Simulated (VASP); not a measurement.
# GaP (F-43m) in VASP: a series of runs

The runs below take GaP through single point, relaxation of cell and atoms, with PBE+D3(BJ), RPBE.

Program: VASP 6.6.1. These are calculated values, not measurements. Logs are shortened: lines on timing, memory, paths and dates and some standing lists are left out, and cuts for length are marked.

**Experimental background.**

From “Stacking defects in GaP nanowires: Electronic structure and optical properties”, 2018, arxiv:1810.01194, for a bulk crystal of GaP at 10 K: band gap 2.34 eV (indirect).

How close the calculation comes is told below.

## 1. The cell of the first run

Symmetry: F-43m, No. 216, cubic system. Conventional cell: a = 5.446 Å, b = 5.446 Å, c = 5.446 Å, α = 90.00°, β = 90.00°, γ = 90.00°. Ga (site symmetry -43m) has 4 P at 2.36 Å within 3.1 Å. P (site symmetry -43m) has 4 Ga at 2.36 Å within 3.1 Å.

## 2. Single point, PBE+D3(BJ)

Input file INCAR:

```
SYSTEM = GaP
  PREC = Accurate
  ENCUT = 500
  EDIFF = 1E-6
  ISMEAR = 0
  SIGMA = 0.01
  LREAL = .False.
  LASPH = .True.
  NELM = 120
  ALGO = Normal
  ISIF = 2
  LWAVE = .False.
  LCHARG = .False.
  GGA = PE
  IVDW = 12
  NBANDS = 16
  GGA_COMPAT = .False.
```

Input file KPOINTS:

```
regular mesh
0
Gamma
  6 6 6
  0 0 0
```

Input file POSCAR:

```
GaP
1.0
    0.0000000000      2.7232094636      2.7232094636
    2.7232094636      0.0000000000      2.7232094636
    2.7232094636      2.7232094636      0.0000000000
Ga P
1 1
Direct
    0.0000000000      0.0000000000      0.0000000000
    0.2500000000      0.2500000000      0.2500000000
```

Potentials or basis: VASP PAW PBE potentials, release 64 (Ga_d, P).

Command:

```bash
> cat potpaw_PBE.64/Ga_d/POTCAR potpaw_PBE.64/P/POTCAR > POTCAR
> mpirun -np 1 vasp_std > vasp.out
```

OUTCAR:

```text
SYSTEM = GaP
   PREC = Accurate
   ENCUT = 500
   EDIFF = 1E-6
   ISMEAR = 0
   LREAL = .False.
   LASPH = .True.
   NELM = 120
   ISIF = 2
   GGA = PE
   IVDW = 12
 IVDW          = 12

 ion  position               nearest neighbor table
   1  0.000  0.000  0.000-   2 2.36   2 2.36   2 2.36   2 2.36
   2  0.250  0.250  0.250-   1 2.36   1 2.36   1 2.36   1 2.36

  LATTYP: Found a face centered cubic cell.
 ALAT       =     5.4464189272

  Lattice vectors:

 A1 = (   0.0000000000,   2.7232094636,   2.7232094636)
 A2 = (   2.7232094636,   0.0000000000,   2.7232094636)
 A3 = (   2.7232094636,   2.7232094636,   0.0000000000)

Analysis of symmetry for initial positions (statically):
=====================================================================
 Subroutine PRICEL returns:
 Original cell was already a primitive cell.

 Routine SETGRP: Setting up the symmetry group for a
 face centered cubic supercell.

 Subroutine GETGRP returns: Found 24 space group operations
 (whereof 24 operations were pure point group operations)
 out of a pool of 48 trial point group operations.

The static configuration has the point symmetry T_d .

Analysis of symmetry for dynamics (positions and initial velocities):
=====================================================================
 Subroutine PRICEL returns:
 Original cell was already a primitive cell.

 Routine SETGRP: Setting up the symmetry group for a
 face centered cubic supercell.

 Subroutine GETGRP returns: Found 24 space group operations
 (whereof 24 operations were pure point group operations)
 out of a pool of 48 trial point group operations.

The dynamic configuration has the point symmetry T_d .

 Subroutine INISYM returns: Found 24 space group operations
 (whereof 24 operations are pure point group operations),
 and found     1 'primitive' translations

----------------------------------------------------------------------------------------

                                     Primitive cell

  volume of cell :      40.3899

  direct lattice vectors                    reciprocal lattice vectors
     0.000000000  2.723209464  2.723209464    -0.183606882  0.183606882  0.183606882
     2.723209464  0.000000000  2.723209464     0.183606882 -0.183606882  0.183606882
     2.723209464  2.723209464  0.000000000     0.183606882  0.183606882 -0.183606882

  length of vectors
     3.851199757  3.851199757  3.851199757     0.318016449  0.318016449  0.318016449

  position of ions in fractional coordinates (direct lattice)
     0.000000000  0.000000000  0.000000000
     0.250000000  0.250000000  0.250000000

  ion indices of the primitive-cell ions
   primitive index   ion index
                 1           1
                 2           2

----------------------------------------------------------------------------------------

 KPOINTS: regular mesh

Automatic generation of k-mesh.
 Grid dimensions read from file:
 generate k-points for:    6    6    6

 Generating k-lattice:

  Cartesian coordinates                     Fractional coordinates (reciprocal lattice)
    -0.030601147  0.030601147  0.030601147     0.166666667  0.000000000  0.000000000
     0.030601147 -0.030601147  0.030601147     0.000000000  0.166666667  0.000000000
     0.030601147  0.030601147 -0.030601147     0.000000000  0.000000000  0.166666667

  Length of vectors
     0.053002742  0.053002742  0.053002742

  Shift w.r.t. Gamma in fractional coordinates (k-lattice)
     0.000000000  0.000000000  0.000000000

 Subroutine IBZKPT returns following result:
 ===========================================

 Found     16 irreducible k-points:

 Following reciprocal coordinates:
            Coordinates               Weight
  0.000000  0.000000  0.000000      1.000000
  0.166667  0.000000  0.000000      8.000000
  0.333333  0.000000  0.000000      8.000000
  0.500000  0.000000  0.000000      4.000000
  0.166667  0.166667  0.000000      6.000000
  0.333333  0.166667  0.000000     24.000000
[... 8 lines left out ...]
 -0.333333  0.333333  0.166667     24.000000
 -0.333333  0.500000  0.166667     12.000000
   k-points           NKPTS =     16   k-points in BZ     NKDIM =     16   number of bands    NBANDS=     16
   number of dos      NEDOS =    301   number of ions     NIONS =      2
   total plane-waves  NPLWV =  21952
   dimension x,y,z NGX =    28 NGY =   28 NGZ =   28
   dimension x,y,z NGXF=    56 NGYF=   56 NGZF=   56
   ions per type =               1   1
   NGX,Y,Z   is equivalent  to a cutoff of  12.09, 12.09, 12.09 a.u.
   NGXF,Y,Z  is equivalent  to a cutoff of  24.17, 24.17, 24.17 a.u.
 SYSTEM =  GaP
   PREC   = accura    normal or accurate (medium, high low for compatibility)
   ISTART =      0    job   : 0-new  1-cont  2-samecut
   ICHARG =      2    charge: 1-file 2-atom 10-const
   ISPIN  =      1    spin polarized calculation?
   LNONCOLLINEAR =      F non collinear calculations
   LSORBIT =      F    spin-orbit coupling
   LASPH  =      T    aspherical Exc in radial PAW
   ENCUT  =  500.0 eV  36.75 Ry    6.06 a.u.   7.02  7.02  7.02*2*pi/ulx,y,z
   NELM   =    120;   NELMIN=  2; NELMDL= -5     # of ELM steps
   EDIFF  = 0.1E-05   stopping-criterion for ELM
   LREAL  =      F    real-space projection
   EDIFFG = 0.1E-04   stopping-criterion for IOM
   NSW    =      0    number of steps for IOM
   IBRION =     -1    ionic relax: 0-MD 1-quasi-New 2-CG
   NFREE  =      0    steps in history (QN), initial steepest desc. (CG)
   ISIF   =      2    stress and relaxation
   ISYM   =      2    0-nonsym 1-usesym 2-fastsym
   POTIM  = 0.5000    time-step for ionic-motion
   TEBEG  =    0.0;   TEEND  =   0.0 temperature during run
   PSTRESS=    0.0 pullay stress
   NELECT =      18.0000    total number of electrons
   NUPDOWN=      -1.0000    fix difference up-down
   EMIN   =  10.00;   EMAX   =-10.00  energy-range for DOS
   EFERMI =   0.00;   METHOD = LEGACY
   ISMEAR =     0;   SIGMA  =   0.01  broadening in eV -4-tet -1-fermi 0-gaus
   EFERMI_NEDOS =   21; number of points for ismear=-14 and -15
   IALGO  =     38    algorithm
   IMIX   =      4    mixing-type and parameters
     AMIX     =   0.40;   BMIX     =  1.00
     AMIX_MAG =   1.60;   BMIX_MAG =  1.00
  volume/ion in A,a.u.               =      20.19       136.28
  Fermi-wavevector in a.u.,A,eV,Ry     =   1.250474  2.363053 21.275225  1.563685
  Thomas-Fermi vector in A             =   2.384466
   LORBIT       =      0    0 simple, 1 ext, 2 COOP (PROOUT), +10 PAW based schemes
   GGA     = PE    functional components
   LHFCALC =     F    Hartree Fock is set to
   AEXX    =    0.0000 exact exchange contribution
   IVDW    =    12    specifies the selected vdW correction
   LEPSILON=     F    determine dielectric tensor
   LRPA    =     F    only Hartree local field effects (RPA)
 non-spin polarized calculation
 Gauss-broadening in eV      SIGMA  =   0.01
  energy-cutoff  :      500.00
  volume of cell :       40.39
 maximum number of plane-waves:      1034
   NGX = 13   NGY = 13   NGZ = 13

 number of electron      18.0000016 magnetization

 Free energy of the ion-electron system (eV)
  ---------------------------------------------------
  ext. energy  EPLUGINS =         0.00000000
  ---------------------------------------------------
  free energy    TOTEN  =        -9.10077875 eV

  energy without entropy =       -9.10077875  energy(sigma->0) =       -9.10077875

 E-fermi :   4.7950     XC(G=0):  -9.8403

 val. band max:        4.6817441078   @ k =   0.0000   0.0000   0.0000
 cond. band min:       6.3280051321   @ k =   0.5000   0.5000   0.0000
 fundamental gap:      1.6462610243
 Fermi energy:         4.7949770481

 k-point     1 :       0.0000    0.0000    0.0000
  band No.  band energies     occupation
      1      -9.8800      2.00000
      2      -9.8800      2.00000
      3      -9.8800      2.00000
      4      -9.7798      2.00000
      5      -9.7798      2.00000
      6      -7.8282      2.00000
[... 8 lines left out ...]
     15      14.4689      0.00000
     16      14.4689      0.00000

 k-point     2 :       0.1667    0.0000    0.0000
  band No.  band energies     occupation
      1      -9.9031      2.00000
      2      -9.8721      2.00000
      3      -9.8721      2.00000
      4      -9.7797      2.00000
      5      -9.7797      2.00000
      6      -7.4709      2.00000
[... 8 lines left out ...]
     15      13.6484      0.00000
     16      14.7463      0.00000

 k-point     3 :       0.3333    0.0000    0.0000
  band No.  band energies     occupation
      1      -9.9437      2.00000
      2      -9.8595      2.00000
      3      -9.8595      2.00000
      4      -9.7761      2.00000
      5      -9.7761      2.00000
      6      -6.5206      2.00000
[... 8 lines left out ...]
     15      14.3302      0.00000
     16      14.3885      0.00000

 k-point     4 :       0.5000    0.0000    0.0000
  band No.  band energies     occupation
      1      -9.9620      2.00000
      2      -9.8551      2.00000
      3      -9.8551      2.00000
      4      -9.7723      2.00000
      5      -9.7723      2.00000
      6      -5.7540      2.00000
[... 8 lines left out ...]
     15      16.3738      0.00000
     16      16.3738      0.00000

 k-point     5 :       0.1667    0.1667    0.0000
  band No.  band energies     occupation
      1      -9.9170      2.00000
      2      -9.8642      2.00000
      3      -9.8642      2.00000
      4      -9.7872      2.00000
      5      -9.7743      2.00000
      6      -7.3524      2.00000
[... 8 lines left out ...]
     15      14.9012      0.00000
     16      15.5626      0.00000

 k-point     6 :       0.3333    0.1667    0.0000
  band No.  band energies     occupation
      1      -9.9477      2.00000
      2      -9.8530      2.00000
      3      -9.8497      2.00000
      4      -9.7909      2.00000
      5      -9.7698      2.00000
      6      -6.5881      2.00000
[... 8 lines left out ...]
     15      15.4178      0.00000
     16      16.3452      0.00000

 k-point     7 :       0.5000    0.1667    0.0000
  band No.  band energies     occupation
      1      -9.9654      2.00000
      2      -9.8500      2.00000
      3      -9.8438      2.00000
      4      -9.7839      2.00000
      5      -9.7700      2.00000
      6      -5.6122      2.00000
[... 8 lines left out ...]
     15      16.3915      0.00000
     16      16.9811      0.00000

 k-point     8 :      -0.3333    0.1667    0.0000
  band No.  band energies     occupation
      1      -9.9579      2.00000
      2      -9.8520      2.00000
      3      -9.8486      2.00000
      4      -9.7787      2.00000
      5      -9.7765      2.00000
      6      -5.8988      2.00000
[... 8 lines left out ...]
     15      15.4907      0.00000
     16      17.1278      0.00000

 k-point     9 :      -0.1667    0.1667    0.0000
  band No.  band energies     occupation
      1      -9.9302      2.00000
      2      -9.8628      2.00000
      3      -9.8594      2.00000
      4      -9.7835      2.00000
      5      -9.7757      2.00000
      6      -6.9091      2.00000
[... 8 lines left out ...]
     15      14.9482      0.00000
     16      16.3421      0.00000

 k-point    10 :       0.3333    0.3333    0.0000
  band No.  band energies     occupation
      1      -9.9743      2.00000
      2      -9.8314      2.00000
      3      -9.8314      2.00000
      4      -9.8057      2.00000
      5      -9.7634      2.00000
      6      -6.0571      2.00000
[... 8 lines left out ...]
     15      16.0867      0.00000
     16      19.1457      0.00000

 k-point    11 :       0.5000    0.3333    0.0000
  band No.  band energies     occupation
      1      -9.9849      2.00000
      2      -9.8293      2.00000
      3      -9.8231      2.00000
      4      -9.8046      2.00000
      5      -9.7631      2.00000
      6      -5.1929      2.00000
[... 8 lines left out ...]
     15      16.6117      0.00000
     16      17.9738      0.00000

 k-point    12 :      -0.3333    0.3333    0.0000
  band No.  band energies     occupation
      1      -9.9740      2.00000
      2      -9.8414      2.00000
      3      -9.8300      2.00000
      4      -9.7907      2.00000
      5      -9.7728      2.00000
      6      -5.0894      2.00000
[... 8 lines left out ...]
     15      14.2693      0.00000
     16      19.7518      0.00000

 k-point    13 :       0.5000    0.5000    0.0000
  band No.  band energies     occupation
      1      -9.9982      2.00000
      2      -9.8158      2.00000
      3      -9.8143      2.00000
      4      -9.8143      2.00000
      5      -9.7579      2.00000
      6      -4.8507      2.00000
[... 8 lines left out ...]
     15      17.0828      0.00000
     16      17.6890      0.00000

 k-point    14 :       0.5000    0.3333    0.1667
  band No.  band energies     occupation
      1      -9.9672      2.00000
      2      -9.8454      2.00000
      3      -9.8342      2.00000
      4      -9.7940      2.00000
      5      -9.7689      2.00000
      6      -5.7422      2.00000
[... 8 lines left out ...]
     15      16.5147      0.00000
     16      17.9655      0.00000

 k-point    15 :      -0.3333    0.3333    0.1667
  band No.  band energies     occupation
      1      -9.9733      2.00000
      2      -9.8454      2.00000
      3      -9.8275      2.00000
      4      -9.7906      2.00000
      5      -9.7720      2.00000
      6      -5.0870      2.00000
[... 8 lines left out ...]
     15      17.1684      0.00000
     16      17.4737      0.00000

 k-point    16 :      -0.3333    0.5000    0.1667
  band No.  band energies     occupation
      1      -9.9843      2.00000
      2      -9.8340      2.00000
      3      -9.8195      2.00000
      4      -9.8005      2.00000
      5      -9.7665      2.00000
      6      -4.7815      2.00000
[... 8 lines left out ...]
     15      16.5960      0.00000
     16      18.3032      0.00000

------------------------ aborting loop because EDIFF is reached ----------------------------------------

 Edisp (eV)   -0.63454

 E8    (eV) :    -0.2691

  FORCE on cell =-STRESS in cart. coord.  units (eV):
  Direction    XX          YY          ZZ          XY          YZ          ZX
  --------------------------------------------------------------------------------------
  -------------------------------------------------------------------------------------
  Total      -0.02353    -0.02353    -0.02353    -0.00000     0.00000     0.00000
  in kB      -0.93331    -0.93331    -0.93331    -0.00000     0.00000     0.00000
  external pressure =       -0.93 kB  Pullay stress =        0.00 kB

 VOLUME and BASIS-vectors are now :
 -----------------------------------------------------------------------------
  energy-cutoff  :      500.00
  volume of cell :       40.39
      direct lattice vectors                 reciprocal lattice vectors
     0.000000000  2.723209464  2.723209464    -0.183606882  0.183606882  0.183606882
     2.723209464  0.000000000  2.723209464     0.183606882 -0.183606882  0.183606882
     2.723209464  2.723209464  0.000000000     0.183606882  0.183606882 -0.183606882

 POSITION                                       TOTAL-FORCE (eV/Angst)
 -----------------------------------------------------------------------------------
      0.00000      0.00000      0.00000        -0.000000     -0.000000     -0.000000
      1.36160      1.36160      1.36160         0.000000      0.000000      0.000000
 -----------------------------------------------------------------------------------
    total drift:                                0.000001      0.000001      0.000001

  FREE ENERGIE OF THE ION-ELECTRON SYSTEM (eV)
  ---------------------------------------------------
  free  energy   TOTEN  =        -9.7353160196 eV

  energy  without entropy=       -9.7353160196  energy(sigma->0) =       -9.73531602
```

Wall time 11 s (1 thread of Intel Xeon 8481C, shared host); peak memory 0.16 GiB.

Results:

```yaml
Free_energy: -9.7353 eV
Pressure: -0.1 GPa
Band_gap_on_the_k_mesh: 1.65 eV (least direct gap 1.84 eV)
Dispersion_energy_per_atom: -0.317 eV
```

Levels at points of the mesh, in eV from the valence-band top:
| k point | band 7 | band 8 | band 9 | band 10 | band 11 | band 12 |
| --- | --- | --- | --- | --- | --- | --- |
| (0.00, 0.00, 0.00) | 0.00 | 0.00 | 0.00 | 1.84 | 3.88 | 3.88 |
| (0.50, 0.00, 0.00) | -6.65 | -1.12 | -1.12 | 1.68 | 4.72 | 4.72 |
| (0.50, 0.50, 0.00) | -6.77 | -2.69 | -2.69 | 1.65 | 1.82 | 10.61 |

## 3. Relaxation of cell and atoms, RPBE

This run uses another cell than the first one, of 20.24 Å³/atom.

Input file INCAR:

```
SYSTEM = GaP
PREC = Accurate ; ENCUT = 500
EDIFF = 1E-7 ; ISMEAR = 0
SIGMA = 0.01 ; LREAL = .False.
LASPH = .True. ; NELM = 120
ALGO = Normal ; ISIF = 3
LWAVE = .False. ; LCHARG = .False.
GGA = RP ; IBRION = 2
NSW = 80 ; EDIFFG = -0.005
GGA_COMPAT = .False. ; NELMIN = 4
```

KPOINTS is that of step 2.

Input file POSCAR:

```
GaP
1.0
    0.0000000000      2.7252500000      2.7252500000
    2.7252500000      0.0000000000      2.7252500000
    2.7252500000      2.7252500000      0.0000000000
Ga P
1 1
Direct
    0.0000000000      0.0000000000      0.0000000000
    0.2500000000      0.2500000000      0.2500000000
```

Potentials or basis: VASP PAW PBE potentials, release 64 (Ga_d, P).

Command:

```bash
> cat potpaw_PBE.64/Ga_d/POTCAR potpaw_PBE.64/P/POTCAR > POTCAR
> mpirun -np 1 vasp_std > vasp.out
```

Run time: 24 s. Hardware: 1 thread of Intel Xeon 8481C, shared host; peak memory 0.16 GiB.

Results (log left out):

```yaml
Free_energy: -8.4473 eV
Relaxed_volume: 21.40 Å³/atom
Relaxed_cell: a = 3.926 Å, b = 3.926 Å, c = 3.926 Å, α = 60.00°, β = 60.00°, γ = 60.00°
Space_group_after_relaxing_to_0.1_Å: F-43m (No. 216)
Energy_gained_by_relaxing: 15.5 meV/atom
Ionic_steps: 3
Pressure_after_relaxing: 0.0 GPa
Band_gap_on_the_k_mesh: 1.50 eV
```

The path:
```
step  energy change (eV)  largest force (eV/Å)  pressure (GPa)  volume (Å³)
   1              0.0000                0.0000            4.53        40.48
   2             -0.0248                0.0000           -1.72        43.93
   3             -0.0311                0.0000           -0.01        42.80
```

Final structure:
```
CELL_PARAMETERS angstrom
0.00000 2.77627 2.77627
2.77627 0.00000 2.77627
2.77627 2.77627 0.00000
ATOMIC_POSITIONS crystal
Ga 0.00000 0.00000 0.00000
P 0.25000 0.25000 0.25000
```

Levels at points of the mesh, in eV from the valence-band top:
```csv
k point,band 7,band 8,band 9,band 10,band 11,band 12
"(0.00, 0.00, 0.00)",0.00,0.00,0.00,1.50,3.93,3.93
"(0.50, 0.00, 0.00)",-6.28,-1.03,-1.03,1.60,4.76,4.76
"(0.50, 0.50, 0.00)",-6.46,-2.48,-2.48,1.87,1.94,10.23
```

Caveat: the PAW data sets were made with another functional, which shifts forces and pressure a little. Zero-point motion and thermal expansion aren't in these numbers.

## 4. How close it comes

Step 2. A measured gap of GaP is 2.34 eV (indirect; 10 K; quoted in “Stacking defects in GaP nanowires: Electronic structure and optical properties”, 2018, arxiv:1810.01194); the calculated 1.65 eV misses it by -0.69 eV. Spin-orbit coupling on Ga is left out. The value is that of PBE+D3(BJ) on a finite k mesh, which can miss the band edges, without temperature or zero-point motion. Semilocal functionals fall short of measured gaps as a rule.
